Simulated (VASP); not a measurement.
# SrGaSnH (P3m1) in VASP: a series of runs

The runs below take SrGaSnH through electric field gradients, with LDA.

Everything below comes from runs of VASP 6.6.1. Logs are shortened: lines on timing, memory, paths and dates and some standing lists are left out, and cuts for length are marked.

## Step 1: The cell of the first run

Symmetry: P3m1, No. 156, trigonal system. Conventional cell: a = 4.498 Å, b = 4.498 Å, c = 5.208 Å, α = 90.00°, β = 90.00°, γ = 120.00°. Within 3.6 Å of Sr (site symmetry 3m) lie 3 H at 2.62 Å and 3 Ga at 3.33 Å and 3 Sn at 3.51 Å. Ga (site symmetry 3m) has 1 H at 1.75 Å within 2.3 Å. Sn (site symmetry 3m) has 3 Ga at 2.71 Å and 6 Sr at 3.51 to 3.86 Å and 6 H at 3.62 to 3.74 Å within 3.9 Å. H (site symmetry 3m) has 1 Ga at 1.75 Å within 2.3 Å.

## Step 2: Electric field gradients, LDA (22.81 Å³/atom)

Input file INCAR:

```
SYSTEM = SrGaSnH
PREC = Accurate
ENCUT = 400
EDIFF = 1E-8
ISMEAR = -1
SIGMA = 0.03
LREAL = .FALSE.
LASPH = .TRUE.
NELM = 120
ALGO = Normal
ISIF = 2
LWAVE = .FALSE.
LCHARG = .FALSE.
GGA = CA
LEFG = .TRUE.
NBANDS = 27
GGA_COMPAT = .FALSE.
```

Input file KPOINTS:

```
regular mesh
0
G
  7 7 5
  0 0 0
```

Input file POSCAR:

```
SrGaSnH
1.0
    4.4977955144      0.0000000000      0.0000000000
   -2.2488977571      3.8952051764      0.0000000000
    0.0000000000      0.0000000000      5.2084466383
Sr Ga Sn H
1 1 1 1
Direct
    0.0000000000      0.0000000000      0.0000000000
    0.6666666667      0.3333333333      0.6006000000
    0.3333333333      0.6666666667      0.4521000000
    0.6666666667      0.3333333333      0.9366000000
```

Potentials or basis: VASP PAW LDA potentials, release 64 (Sr_sv, Ga_d, Sn_d, H).

The run is started by

```console
$ cat potpaw_LDA.64/Sr_sv/POTCAR potpaw_LDA.64/Ga_d/POTCAR potpaw_LDA.64/Sn_d/POTCAR potpaw_LDA.64/H/POTCAR > POTCAR
$ mpirun -np 1 vasp_std > vasp.out
```

OUTCAR:

```text
SYSTEM = SrGaSnH
   PREC = Accurate
   ENCUT = 400
   EDIFF = 1E-8
   ISMEAR = -1
   LREAL = .FALSE.
   LASPH = .TRUE.
   NELM = 120
   ISIF = 2
   GGA = CA

 ion  position               nearest neighbor table
   1  0.000  0.000  0.000-   4 2.62   4 2.62   4 2.62   2 3.33   2 3.33   2 3.33   3 3.51   3 3.51
                             3 3.51   3 3.86   3 3.86   3 3.86
   2  0.667  0.333  0.601-   4 1.75   3 2.71   3 2.71   3 2.71   1 3.33   1 3.33   1 3.33
   3  0.333  0.667  0.452-   2 2.71   2 2.71   2 2.71   1 3.51   1 3.51   1 3.51   1 3.86   1 3.86
                             1 3.86
   4  0.667  0.333  0.937-   2 1.75   1 2.62   1 2.62   1 2.62

  LATTYP: Found a hexagonal cell.
 ALAT       =     4.4977955144
 C/A-ratio  =     1.1579998739

  Lattice vectors:

 A1 = (   4.4977955144,   0.0000000000,   0.0000000000)
 A2 = (  -2.2488977571,   3.8952051764,   0.0000000000)
 A3 = (   0.0000000000,   0.0000000000,   5.2084466383)

Analysis of symmetry for initial positions (statically):
=====================================================================
 Subroutine PRICEL returns:
 Original cell was already a primitive cell.

 Routine SETGRP: Setting up the symmetry group for a
 hexagonal supercell.

 Subroutine GETGRP returns: Found  6 space group operations
 (whereof  6 operations were pure point group operations)
 out of a pool of 24 trial point group operations.

The static configuration has the point symmetry C_3v.

Analysis of symmetry for dynamics (positions and initial velocities):
=====================================================================
 Subroutine PRICEL returns:
 Original cell was already a primitive cell.

 Routine SETGRP: Setting up the symmetry group for a
 hexagonal supercell.

 Subroutine GETGRP returns: Found  6 space group operations
 (whereof  6 operations were pure point group operations)
 out of a pool of 24 trial point group operations.

The dynamic configuration has the point symmetry C_3v.

 Subroutine INISYM returns: Found  6 space group operations
 (whereof  6 operations are pure point group operations),
 and found     1 'primitive' translations

----------------------------------------------------------------------------------------

[... 143 lines left out ...]

 E-fermi :   4.4199     XC(G=0):  -9.6771

 val. band max:        4.2023228285   @ k =   0.0000   0.0000   0.4000
 cond. band min:       4.6505415120   @ k =   0.4286  -0.0000   0.2000
 fundamental gap:      0.4482186835
 Fermi energy:         4.4198862104

 k-point     1 :       0.0000    0.0000    0.0000
  band No.  band energies     occupation
      1     -31.4747      2.00000
      2     -16.6936      2.00000
      3     -16.6936      2.00000
      4     -16.6258      2.00000
      5     -16.6258      2.00000
      6     -16.6157      2.00000
[... 709 lines left out ...]
     26       9.7959      0.00000
     27      10.4310      0.00000

 [... further k-points ...]

------------------------ aborting loop because EDIFF is reached ----------------------------------------

  FORCE on cell =-STRESS in cart. coord.  units (eV):
  Direction    XX          YY          ZZ          XY          YZ          ZX
  --------------------------------------------------------------------------------------
  -------------------------------------------------------------------------------------
  Total       -2.6203755     -2.6203755     -2.2950125     -0.0000000     -0.0000000      0.0000000
  in kB      -46.0082647    -46.0082647    -40.2955768     -0.0000000     -0.0000000      0.0000000
  external PRESSURE =     -44.1040354 kB  Pullay stress =       0.0000000 kB

 VOLUME and BASIS-vectors are now :
 -----------------------------------------------------------------------------
  energy-cutoff  :      400.00
  volume of cell :       91.25
      direct lattice vectors                 reciprocal lattice vectors
     4.497795514  0.000000000  0.000000000     0.222331139  0.128362943  0.000000000
    -2.248897757  3.895205176  0.000000000     0.000000000  0.256725886  0.000000000
     0.000000000  0.000000000  5.208446638     0.000000000  0.000000000  0.191995823

 POSITION                                       TOTAL-FORCE (eV/Angst)
 -----------------------------------------------------------------------------------
      0.00000      0.00000      0.00000        -0.000000      0.000000     -0.047709
      2.24890      1.29840      3.12819        -0.000000      0.000000      0.019147
     -0.00000      2.59680      2.35474         0.000000     -0.000000      0.109501
      2.24890      1.29840      4.87823        -0.000000      0.000000     -0.080939
 -----------------------------------------------------------------------------------
    total drift:                                0.000001      0.000000     -0.001721

  FREE ENERGIE OF THE ION-ELECTRON SYSTEM (eV)
  ---------------------------------------------------
  free  energy   TOTEN  =       -15.4812230475 eV

  energy  without entropy=      -15.4812112158  energy(sigma->0) =      -15.48121713

 Electric field gradients (V/A^2)
---------------------------------------------------------------------
 ion       V_xx      V_yy      V_zz      V_xy      V_xz      V_yz
---------------------------------------------------------------------
   1     -12.740   -12.740    25.480     0.000     0.000    -0.000
   2     -15.191   -15.185    30.375     0.005    -0.000     0.000
   3      49.069    49.063   -98.132    -0.005     0.000    -0.000
   4      -1.801    -1.802     3.603    -0.001    -0.000     0.000
---------------------------------------------------------------------

 Electric field gradients after diagonalization (V/A^2)
 (convention: |V_zz| > |V_xx| > |V_yy|)
----------------------------------------------------------------------
 ion       V_xx      V_yy      V_zz     asymmetry (V_yy - V_xx)/ V_zz
----------------------------------------------------------------------
   1     -12.740   -12.740    25.480       0.000
   2     -15.194   -15.181    30.375       0.000
   3      49.071    49.061   -98.132       0.000
   4      -1.802    -1.800     3.603       0.001
----------------------------------------------------------------------

           NMR quadrupolar parameters

 Cq : quadrupolar parameter    Cq=e*Q*V_zz/h
 eta: asymmetry parameters     (V_yy - V_xx)/ V_zz
 Q  : nuclear electric quadrupole moment in mb (millibarn)
----------------------------------------------------------------------
 ion       Cq(MHz)       eta       Q (mb)
----------------------------------------------------------------------
   1       0.062       0.000       1.000
   2       0.073       0.000       1.000
   3      -0.237       0.000       1.000
   4       0.009       0.001       1.000
----------------------------------------------------------------------
```

It took 68 s on 1 thread of Intel Xeon (Emerald Rapids), shared host; peak memory 0.2 GiB.

What came out:

```yaml
Free_energy: -15.4812 eV
Pressure: -4.4 GPa
Largest_force: 0.110 eV/Å
Band_gap_on_the_k_mesh: 0.45 eV (least direct gap 0.55 eV)
Largest_electric_field_gradient_by_atom: Sr +25.5; Ga +30.4; Sn -98.1; H +3.6 V/Å²
```

Forces on the atoms (eV/Å):
```
Sr   0.000  0.000 -0.048
Ga   0.000  0.000  0.019
Sn   0.000  0.000  0.110
H    0.000  0.000 -0.081
```

Levels at points of the mesh, in eV from the valence-band top:
```tsv
k point	band 15	band 16	band 17	band 18	band 19	band 20	band 21	band 22	band 23	band 24
(0.00, 0.00, 0.00)	-9.67	-4.75	-1.89	-0.51	-0.51	0.69	2.99	2.99	3.27	3.68
```

Electric field gradients, principal values (V/Å²):
```csv
atom,least,middle,greatest (by size)
1 Sr,-12.740,-12.740,25.480
2 Ga,-15.181,-15.194,30.375
3 Sn,49.061,49.071,-98.132
4 H,-1.800,-1.802,3.603
```

Caveat: the cell stands under tension; without QUAD_EFG the Cq values of the log hold for a quadrupole moment of 1 mb, not for the nuclei; spin-orbit coupling is left out, which moves the levels of the heavy elements. A k mesh can miss the band edges.

## Step 3: Electric field gradients, LDA (22.81 Å³/atom)

Input file INCAR:

```
SYSTEM = SrGaSnH
PREC = Accurate ; ENCUT = 400
EDIFF = 1E-8 ; ISMEAR = -1
SIGMA = 0.03 ; LREAL = .FALSE.
LASPH = .TRUE. ; NELM = 120
ALGO = Normal ; ISIF = 2
LWAVE = .FALSE. ; LCHARG = .FALSE.
LEFG = .TRUE. ; NBANDS = 27
GGA_COMPAT = .FALSE.
```

Input file KPOINTS:

```
Automatic mesh
0
G
  7 7 5
  0 0 0
```

POSCAR is that of step 2.

Potentials or basis: VASP PAW LDA potentials, release 64 (Sr_sv, Ga_d, Sn_d, H).

The run is started by

```console
$ cat potpaw_LDA.64/Sr_sv/POTCAR potpaw_LDA.64/Ga_d/POTCAR potpaw_LDA.64/Sn_d/POTCAR potpaw_LDA.64/H/POTCAR > POTCAR
$ mpirun -np 1 vasp_std > vasp.out
```

OUTCAR:

```text
SYSTEM = SrGaSnH
   PREC = Accurate
   ENCUT = 400
   EDIFF = 1E-8
   ISMEAR = -1
   LREAL = .FALSE.
   LASPH = .TRUE.
   NELM = 120
   ISIF = 2

 ion  position               nearest neighbor table
   1  0.000  0.000  0.000-   4 2.62   4 2.62   4 2.62   2 3.33   2 3.33   2 3.33   3 3.51   3 3.51
                             3 3.51   3 3.86   3 3.86   3 3.86
   2  0.667  0.333  0.601-   4 1.75   3 2.71   3 2.71   3 2.71   1 3.33   1 3.33   1 3.33
   3  0.333  0.667  0.452-   2 2.71   2 2.71   2 2.71   1 3.51   1 3.51   1 3.51   1 3.86   1 3.86
                             1 3.86
   4  0.667  0.333  0.937-   2 1.75   1 2.62   1 2.62   1 2.62

  LATTYP: Found a hexagonal cell.
 ALAT       =     4.4977955144
 C/A-ratio  =     1.1579998739

  Lattice vectors:

 A1 = (   4.4977955144,   0.0000000000,   0.0000000000)
 A2 = (  -2.2488977571,   3.8952051764,   0.0000000000)
 A3 = (   0.0000000000,   0.0000000000,   5.2084466383)

Analysis of symmetry for initial positions (statically):
=====================================================================
 Subroutine PRICEL returns:
[... 926 lines left out ...]
      2.24890      1.29840      3.12819        -0.000000      0.000000      0.019147
     -0.00000      2.59680      2.35474         0.000000     -0.000000      0.109501
      2.24890      1.29840      4.87823        -0.000000      0.000000     -0.080939
 -----------------------------------------------------------------------------------
    total drift:                                0.000001      0.000000     -0.001721

  FREE ENERGIE OF THE ION-ELECTRON SYSTEM (eV)
  ---------------------------------------------------
  free  energy   TOTEN  =       -15.4812230475 eV

  energy  without entropy=      -15.4812112158  energy(sigma->0) =      -15.48121713

 Electric field gradients (V/A^2)
---------------------------------------------------------------------
 ion       V_xx      V_yy      V_zz      V_xy      V_xz      V_yz
---------------------------------------------------------------------
   1     -12.740   -12.740    25.480     0.000     0.000    -0.000
   2     -15.191   -15.185    30.375     0.005    -0.000     0.000
   3      49.069    49.063   -98.132    -0.005     0.000    -0.000
   4      -1.801    -1.802     3.603    -0.001    -0.000     0.000
---------------------------------------------------------------------

 Electric field gradients after diagonalization (V/A^2)
 (convention: |V_zz| > |V_xx| > |V_yy|)
----------------------------------------------------------------------
 ion       V_xx      V_yy      V_zz     asymmetry (V_yy - V_xx)/ V_zz
----------------------------------------------------------------------
   1     -12.740   -12.740    25.480       0.000
   2     -15.194   -15.181    30.375       0.000
   3      49.071    49.061   -98.132       0.000
   4      -1.802    -1.800     3.603       0.001
----------------------------------------------------------------------

           NMR quadrupolar parameters

 Cq : quadrupolar parameter    Cq=e*Q*V_zz/h
 eta: asymmetry parameters     (V_yy - V_xx)/ V_zz
 Q  : nuclear electric quadrupole moment in mb (millibarn)
----------------------------------------------------------------------
 ion       Cq(MHz)       eta       Q (mb)
----------------------------------------------------------------------
   1       0.062       0.000       1.000
   2       0.073       0.000       1.000
   3      -0.237       0.000       1.000
   4       0.009       0.001       1.000
----------------------------------------------------------------------
```

Wall time 49 s (1 thread of Intel Xeon (Emerald Rapids), shared host); peak memory 0.2 GiB.

What came out:

| Item | Value |
| --- | --- |
| Free energy | -15.4812 eV |
| Pressure | -4.4 GPa |
| Largest force | 0.110 eV/Å |
| Band gap on the k mesh | 0.45 eV (least direct gap 0.55 eV) |
| Largest electric field gradient by atom | Sr +25.5; Ga +30.4; Sn -98.1; H +3.6 V/Å² |

Forces in eV/Å, atoms in the order of the input:
```
Sr   0.000  0.000 -0.048
Ga   0.000  0.000  0.019
Sn   0.000  0.000  0.110
H    0.000  0.000 -0.081
```

Levels at points of the mesh, in eV from the valence-band top:
| k point | band 17 | band 18 | band 19 | band 20 | band 21 | band 22 |
| --- | --- | --- | --- | --- | --- | --- |
| (0.00, 0.00, 0.00) | -1.89 | -0.51 | -0.51 | 0.69 | 2.99 | 2.99 |

Electric field gradients, principal values (V/Å²):
```
atom    least   middle  greatest (by size)
1 Sr  -12.740  -12.740              25.480
2 Ga  -15.181  -15.194              30.375
3 Sn   49.061   49.071             -98.132
 4 H   -1.800   -1.802               3.603
```

Caveat: the cell stands under tension; without QUAD_EFG the Cq values of the log hold for a quadrupole moment of 1 mb, not for the nuclei; spin-orbit coupling is left out, which moves the levels of the heavy elements. A k mesh can miss the band edges.
